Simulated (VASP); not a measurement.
# La (Fd-3m) in VASP: further runs

La is run at these levels: PBE; tasks: single point, relaxation of cell and atoms.

All numbers are computed with VASP 6.6.1; they aren't measurements. Logs are shortened: lines on timing, memory, paths and dates and some standing lists are left out, and cuts for length are marked.

## Step 1: The cell of the first run

It takes space group Fd-3m (No. 227, cubic). Conventional cell: a = 9.645 Å, b = 9.645 Å, c = 9.645 Å, α = 90.00°, β = 90.00°, γ = 90.00°. Within 4.5 Å of La (site symmetry -3m) lie 6 La at 3.41 Å.

The cell was generated, and may not be a known phase.

## Step 2: Single point, PBE

INCAR reads:

```
SYSTEM = La
PREC = Accurate ; ENCUT = 500
EDIFF = 1E-6 ; ISMEAR = 0
SIGMA = 0.1 ; LREAL = .False.
LASPH = .True. ; NELM = 200
ALGO = Normal ; ISIF = 2
LWAVE = .False. ; LCHARG = .False.
GGA = PE ; NBANDS = 30
GGA_COMPAT = .False. ; LMAXMIX = 6
```

KPOINTS reads:

```
Automatic mesh
0
Gamma
  4 4 4
  0 0 0
```

POSCAR reads:

```
La
1.0
    0.0000000000      4.8225853512      4.8225853512
    4.8225853512      0.0000000000      4.8225853512
    4.8225853512      4.8225853512      0.0000000000
La
4
Direct
    0.6250000000      0.6250000000      0.6250000000
    0.6250000000      0.6250000000      0.1250000000
    0.6250000000      0.1250000000      0.6250000000
    0.1250000000      0.6250000000      0.6250000000
```

Potentials or basis: VASP PAW PBE potentials, release 64 (La).

Launch:

```sh
$ cat potpaw_PBE.64/La/POTCAR > POTCAR
$ mpirun -np 1 vasp_std > vasp.out
```

OUTCAR:

```text
SYSTEM = La
   PREC = Accurate
   ENCUT = 500
   EDIFF = 1E-6
   ISMEAR = 0
   LREAL = .False.
   LASPH = .True.
   NELM = 200
   ISIF = 2
   GGA = PE

 ion  position               nearest neighbor table
   1  0.625  0.625  0.625-   2 3.41   3 3.41   4 3.41   2 3.41   3 3.41   4 3.41
   2  0.625  0.625  0.125-   1 3.41   1 3.41   3 3.41   4 3.41   3 3.41   4 3.41
   3  0.625  0.125  0.625-   1 3.41   2 3.41   1 3.41   2 3.41   4 3.41   4 3.41
   4  0.125  0.625  0.625-   1 3.41   2 3.41   3 3.41   1 3.41   2 3.41   3 3.41

  LATTYP: Found a face centered cubic cell.
 ALAT       =     9.6451707024

  Lattice vectors:

 A1 = (   0.0000000000,   4.8225853512,   4.8225853512)
 A2 = (   4.8225853512,   0.0000000000,   4.8225853512)
 A3 = (   4.8225853512,   4.8225853512,   0.0000000000)

Analysis of symmetry for initial positions (statically):
=====================================================================
 Subroutine PRICEL returns:
 Original cell was already a primitive cell.

 Routine SETGRP: Setting up the symmetry group for a
 face centered cubic supercell.

 Subroutine GETGRP returns: Found 48 space group operations
 (whereof 24 operations were pure point group operations)
 out of a pool of 48 trial point group operations.

The static configuration has the point symmetry T_d .
 The point group associated with its full space group is O_h .

Analysis of symmetry for dynamics (positions and initial velocities):
=====================================================================
 Subroutine PRICEL returns:
 Original cell was already a primitive cell.

 Routine SETGRP: Setting up the symmetry group for a
 face centered cubic supercell.

 Subroutine GETGRP returns: Found 48 space group operations
 (whereof 24 operations were pure point group operations)
 out of a pool of 48 trial point group operations.

The dynamic configuration has the point symmetry T_d .
 The point group associated with its full space group is O_h .

 Subroutine INISYM returns: Found 48 space group operations
 (whereof 24 operations are pure point group operations),
 and found     1 'primitive' translations

----------------------------------------------------------------------------------------

                                     Primitive cell

  volume of cell :     224.3209

  direct lattice vectors                    reciprocal lattice vectors
     0.000000000  4.822585351  4.822585351    -0.103678829  0.103678829  0.103678829
     4.822585351  0.000000000  4.822585351     0.103678829 -0.103678829  0.103678829
     4.822585351  4.822585351  0.000000000     0.103678829  0.103678829 -0.103678829

  length of vectors
     6.820165609  6.820165609  6.820165609     0.179576999  0.179576999  0.179576999

  position of ions in fractional coordinates (direct lattice)
     0.625000000  0.625000000  0.625000000
     0.625000000  0.625000000  0.125000000
     0.625000000  0.125000000  0.625000000
     0.125000000  0.625000000  0.625000000

  ion indices of the primitive-cell ions
   primitive index   ion index
                 1           1
                 2           2
                 3           3
                 4           4

----------------------------------------------------------------------------------------

 KPOINTS: Automatic mesh

Automatic generation of k-mesh.
 Grid dimensions read from file:
 generate k-points for:    4    4    4

 Generating k-lattice:

  Cartesian coordinates                     Fractional coordinates (reciprocal lattice)
    -0.025919707  0.025919707  0.025919707     0.250000000  0.000000000  0.000000000
     0.025919707 -0.025919707  0.025919707     0.000000000  0.250000000  0.000000000
     0.025919707  0.025919707 -0.025919707     0.000000000  0.000000000  0.250000000

  Length of vectors
     0.044894250  0.044894250  0.044894250

  Shift w.r.t. Gamma in fractional coordinates (k-lattice)
     0.000000000  0.000000000  0.000000000

 Subroutine IBZKPT returns following result:
 ===========================================

 Found      8 irreducible k-points:

 Following reciprocal coordinates:
            Coordinates               Weight
  0.000000  0.000000  0.000000      1.000000
  0.250000  0.000000  0.000000      8.000000
  0.500000  0.000000  0.000000      4.000000
  0.250000  0.250000  0.000000      6.000000
  0.500000  0.250000  0.000000     24.000000
 -0.250000  0.250000  0.000000     12.000000
  0.500000  0.500000  0.000000      3.000000
 -0.250000  0.500000  0.250000      6.000000
   k-points           NKPTS =      8   k-points in BZ     NKDIM =      8   number of bands    NBANDS=     30
   number of dos      NEDOS =    301   number of ions     NIONS =      4
   total plane-waves  NPLWV = 125000
   dimension x,y,z NGX =    50 NGY =   50 NGZ =   50
   dimension x,y,z NGXF=   100 NGYF=  100 NGZF=  100
   ions per type =               4
   NGX,Y,Z   is equivalent  to a cutoff of  12.19, 12.19, 12.19 a.u.
   NGXF,Y,Z  is equivalent  to a cutoff of  24.38, 24.38, 24.38 a.u.
 SYSTEM =  La
   PREC   = accura    normal or accurate (medium, high low for compatibility)
   ISTART =      0    job   : 0-new  1-cont  2-samecut
   ICHARG =      2    charge: 1-file 2-atom 10-const
   ISPIN  =      1    spin polarized calculation?
   LNONCOLLINEAR =      F non collinear calculations
   LSORBIT =      F    spin-orbit coupling
   LASPH  =      T    aspherical Exc in radial PAW
   ENCUT  =  500.0 eV  36.75 Ry    6.06 a.u.  12.43 12.43 12.43*2*pi/ulx,y,z
   NELM   =    200;   NELMIN=  2; NELMDL= -5     # of ELM steps
   EDIFF  = 0.1E-05   stopping-criterion for ELM
   LREAL  =      F    real-space projection
   EDIFFG = 0.1E-04   stopping-criterion for IOM
   NSW    =      0    number of steps for IOM
   IBRION =     -1    ionic relax: 0-MD 1-quasi-New 2-CG
   NFREE  =      0    steps in history (QN), initial steepest desc. (CG)
   ISIF   =      2    stress and relaxation
   ISYM   =      2    0-nonsym 1-usesym 2-fastsym
   POTIM  = 0.5000    time-step for ionic-motion
   TEBEG  =    0.0;   TEEND  =   0.0 temperature during run
   PSTRESS=    0.0 pullay stress
   NELECT =      44.0000    total number of electrons
   NUPDOWN=      -1.0000    fix difference up-down
   EMIN   =  10.00;   EMAX   =-10.00  energy-range for DOS
   EFERMI =   0.00;   METHOD = LEGACY
   ISMEAR =     0;   SIGMA  =   0.10  broadening in eV -4-tet -1-fermi 0-gaus
   EFERMI_NEDOS =   21; number of points for ismear=-14 and -15
   IALGO  =     38    algorithm
   IMIX   =      4    mixing-type and parameters
     AMIX     =   0.40;   BMIX     =  1.00
     AMIX_MAG =   1.60;   BMIX_MAG =  1.00
  volume/ion in A,a.u.               =      56.08       378.45
  Fermi-wavevector in a.u.,A,eV,Ry     =   0.951194  1.797496 12.310145  0.904770
  Thomas-Fermi vector in A             =   2.079641
   LORBIT       =      0    0 simple, 1 ext, 2 COOP (PROOUT), +10 PAW based schemes
   GGA     = PE    functional components
   LHFCALC =     F    Hartree Fock is set to
   AEXX    =    0.0000 exact exchange contribution
   IVDW    =     0    specifies the selected vdW correction
   LEPSILON=     F    determine dielectric tensor
   LRPA    =     F    only Hartree local field effects (RPA)
 non-spin polarized calculation
 Gauss-broadening in eV      SIGMA  =   0.10
  energy-cutoff  :      500.00
  volume of cell :      224.32
 maximum number of plane-waves:      5769
 NGX is ok and might be reduce to    50

 number of electron      43.9999999 magnetization

 Free energy of the ion-electron system (eV)
  ---------------------------------------------------
  ext. energy  EPLUGINS =         0.00000000
  ---------------------------------------------------
  free energy    TOTEN  =       -14.69390119 eV

  energy without entropy =      -14.64845266  energy(sigma->0) =      -14.67117692

 E-fermi :   4.1288     XC(G=0):  -7.6112

 val. band max:        4.0989016363   @ k =   0.0000   0.0000   0.0000
 cond. band min:       4.1672768802   @ k =   0.5000   0.5000   0.0000
 fundamental gap:      0.0683752439
 Fermi energy:         4.1287641477

 k-point     1 :       0.0000    0.0000    0.0000
  band No.  band energies     occupation
      1     -29.0550      2.00000
      2     -28.7004      2.00000
      3     -28.7004      2.00000
      4     -28.7004      2.00000
      5     -14.0167      2.00000
      6     -13.2126      2.00000
[... 22 lines left out ...]
     29       5.4869      0.00000
     30       5.4873      0.00000

 k-point     2 :       0.2500    0.0000    0.0000
  band No.  band energies     occupation
      1     -29.0196      2.00000
      2     -28.7397      2.00000
      3     -28.7006      2.00000
      4     -28.7006      2.00000
      5     -13.8432      2.00000
      6     -13.1389      2.00000
[... 22 lines left out ...]
     29       5.3774      0.00000
     30       5.4894      0.00000

 k-point     3 :       0.5000    0.0000    0.0000
  band No.  band energies     occupation
      1     -28.9698      2.00000
      2     -28.7934      2.00000
      3     -28.7008      2.00000
      4     -28.7008      2.00000
      5     -13.6639      2.00000
      6     -13.0840      2.00000
[... 22 lines left out ...]
     29       5.2912      0.00000
     30       5.4537      0.00000

 k-point     4 :       0.2500    0.2500    0.0000
  band No.  band energies     occupation
      1     -29.0054      2.00000
      2     -28.7549      2.00000
      3     -28.7008      2.00000
      4     -28.7008      2.00000
      5     -13.7630      2.00000
      6     -13.2131      2.00000
[... 22 lines left out ...]
     29       5.4106      0.00000
     30       5.4107      0.00000

 k-point     5 :       0.5000    0.2500    0.0000
  band No.  band energies     occupation
      1     -28.9445      2.00000
      2     -28.8196      2.00000
      3     -28.7011      2.00000
      4     -28.7010      2.00000
      5     -13.5084      2.00000
      6     -13.1251      2.00000
[... 22 lines left out ...]
     29       5.3146      0.00000
     30       5.3899      0.00000

 k-point     6 :      -0.2500    0.2500    0.0000
  band No.  band energies     occupation
      1     -28.9699      2.00000
      2     -28.7930      2.00000
      3     -28.7011      2.00000
      4     -28.7008      2.00000
      5     -13.6127      2.00000
      6     -13.0990      2.00000
[... 22 lines left out ...]
     29       5.2202      0.00000
     30       5.4413      0.00000

 k-point     7 :       0.5000    0.5000    0.0000
  band No.  band energies     occupation
      1     -28.8826      2.00000
      2     -28.8826      2.00000
      3     -28.7012      2.00000
      4     -28.7012      2.00000
      5     -13.3029      2.00000
      6     -13.3029      2.00000
[... 22 lines left out ...]
     29       5.2095      0.00000
     30       5.3261      0.00000

 k-point     8 :      -0.2500    0.5000    0.2500
  band No.  band energies     occupation
      1     -28.8826      2.00000
      2     -28.8826      2.00000
      3     -28.7012      2.00000
      4     -28.7012      2.00000
      5     -13.2340      2.00000
      6     -13.2340      2.00000
[... 22 lines left out ...]
     29       5.3033      0.00000
     30       5.3485      0.00000

------------------------ aborting loop because EDIFF is reached ----------------------------------------

  FORCE on cell =-STRESS in cart. coord.  units (eV):
  Direction    XX          YY          ZZ          XY          YZ          ZX
  --------------------------------------------------------------------------------------
  -------------------------------------------------------------------------------------
  Total        0.0715579      0.0715579      0.0715579      0.0000000     -0.0000000     -0.0000000
  in kB        0.5110914      0.5110914      0.5110914      0.0000000     -0.0000000     -0.0000000
  external PRESSURE =       0.5110914 kB  Pullay stress =       0.0000000 kB

 VOLUME and BASIS-vectors are now :
 -----------------------------------------------------------------------------
  energy-cutoff  :      500.00
  volume of cell :      224.32
      direct lattice vectors                 reciprocal lattice vectors
     0.000000000  4.822585351  4.822585351    -0.103678829  0.103678829  0.103678829
     4.822585351  0.000000000  4.822585351     0.103678829 -0.103678829  0.103678829
     4.822585351  4.822585351  0.000000000     0.103678829  0.103678829 -0.103678829

 POSITION                                       TOTAL-FORCE (eV/Angst)
 -----------------------------------------------------------------------------------
      6.02823      6.02823      6.02823        -0.000000      0.000000     -0.000000
      3.61694      3.61694      6.02823         0.000000      0.000000      0.000000
      3.61694      6.02823      3.61694         0.000000     -0.000000      0.000000
      6.02823      3.61694      3.61694        -0.000000      0.000000      0.000000
 -----------------------------------------------------------------------------------
    total drift:                               -0.000000     -0.000000      0.000000

  FREE ENERGIE OF THE ION-ELECTRON SYSTEM (eV)
  ---------------------------------------------------
  free  energy   TOTEN  =       -14.6939011890 eV

  energy  without entropy=      -14.6484526582  energy(sigma->0) =      -14.67117692
```

Wall time 2.3 min (1 thread of Intel Xeon (Emerald Rapids), shared host); peak memory 0.35 GiB.

Results:

```
Free energy            : -14.6939 eV
Pressure               : 0.1 GPa
Band gap on the k mesh : zero (bands 22 and 23 overlap by 0.30 eV)
```

Levels at points of the mesh, in eV from the Fermi level:
```
           k point  band 18  band 19  band 20  band 21  band 22  band 23  band 24  band 25  band 26  band 27
(0.00, 0.00, 0.00)    -1.93    -1.10    -1.10    -1.10    -0.24    -0.24    -0.24    -0.03    -0.03     1.21
(0.50, 0.00, 0.00)    -1.03    -0.46    -0.46    -0.42    -0.36     0.48     0.48     0.66     0.66     0.79
(0.50, 0.50, 0.00)    -0.84    -0.23    -0.23     0.04     0.04     0.22     0.22     0.91     0.92     1.06
```

Caveat: spin-orbit coupling is left out, which moves the levels of the heavy elements.

## Step 3: Relaxation of cell and atoms, PBE

This run uses another cell than the first one, of 61.32 Å³/atom.

INCAR reads:

```
  PREC = Accurate
  ENCUT = 500
  EDIFF = 1E-7
  ISMEAR = 0
  SIGMA = 0.1
  LREAL = F
  LASPH = T
  NELM = 200
  ALGO = Normal
  ISIF = 3
  LWAVE = F
  LCHARG = F
  GGA = PE
  IBRION = 2
  NSW = 90
  EDIFFG = -0.04
  GGA_COMPAT = F
  NELMIN = 4
  LMAXMIX = 6
```

KPOINTS reads:

```
Automatic mesh
0
Gamma
  4 4 4
```

POSCAR reads:

```
La
1.0
    0.0000000000      4.9682471700      4.9682471700
    4.9682471700      0.0000000000      4.9682471700
    4.9682471700      4.9682471700      0.0000000000
La
4
Direct
    0.6250000000      0.6250000000      0.6250000000
    0.6250000000      0.6250000000      0.1250000000
    0.6250000000      0.1250000000      0.6250000000
    0.1250000000      0.6250000000      0.6250000000
```

Potentials or basis: VASP PAW PBE potentials, release 64 (La).

Launch:

```sh
$ cat potpaw_PBE.64/La/POTCAR > POTCAR
$ mpirun -np 1 vasp_std > vasp.out
```

Wall time 9.6 min (1 thread of Intel Xeon (Emerald Rapids), shared host); peak memory 0.44 GiB.

Results (log left out):

```yaml
Free_energy: -14.6961 eV
Relaxed_volume: 56.52 Å³/atom
Relaxed_cell: a = 6.838 Å, b = 6.838 Å, c = 6.838 Å, α = 60.00°, β = 60.00°, γ = 60.00°
Space_group_after_relaxing_to_0.1_Å: Fd-3m (No. 227)
Energy_gained_by_relaxing: 14.3 meV/atom
Ionic_steps: 3
Pressure_after_relaxing: 0.0 GPa
```

Step by step:
| step | energy change (eV) | largest force (eV/Å) | pressure (GPa) | volume (Å³) |
| --- | --- | --- | --- | --- |
| 1 | 0.0000 | 0.0000 | -0.88 | 245.27 |
| 2 | -0.0470 | 0.0000 | -0.39 | 233.56 |
| 3 | -0.0573 | 0.0000 | -0.04 | 226.09 |

Final structure:
```xyz
4
Lattice="0.0000 4.8352 4.8352 4.8352 0.0000 4.8352 4.8352 4.8352 0.0000" Properties=species:S:1:pos:R:3 pbc="T T T"
La    6.0441    6.0441    6.0441
La    3.6264    3.6264    6.0441
La    3.6264    6.0441    3.6264
La    6.0441    3.6264    3.6264
```

Levels at points of the mesh, in eV from the Fermi level:
| k point | band 18 | band 19 | band 20 | band 21 | band 22 | band 23 | band 24 | band 25 | band 26 |
| --- | --- | --- | --- | --- | --- | --- | --- | --- | --- |
| (0.00, 0.00, 0.00) | -1.92 | -1.09 | -1.09 | -1.09 | -0.23 | -0.23 | -0.23 | -0.03 | -0.03 |
| (0.50, 0.00, 0.00) | -1.02 | -0.46 | -0.46 | -0.42 | -0.36 | 0.47 | 0.47 | 0.65 | 0.65 |
| (0.50, 0.50, 0.00) | -0.85 | -0.22 | -0.22 | 0.04 | 0.04 | 0.22 | 0.22 | 0.89 | 0.89 |

Caveat: the highest band is partly filled, so the run has too few bands; spin-orbit coupling is left out, which moves the levels of the heavy elements.

The gap in the log of VASP goes by the Fermi energy; the results here count the filled bands.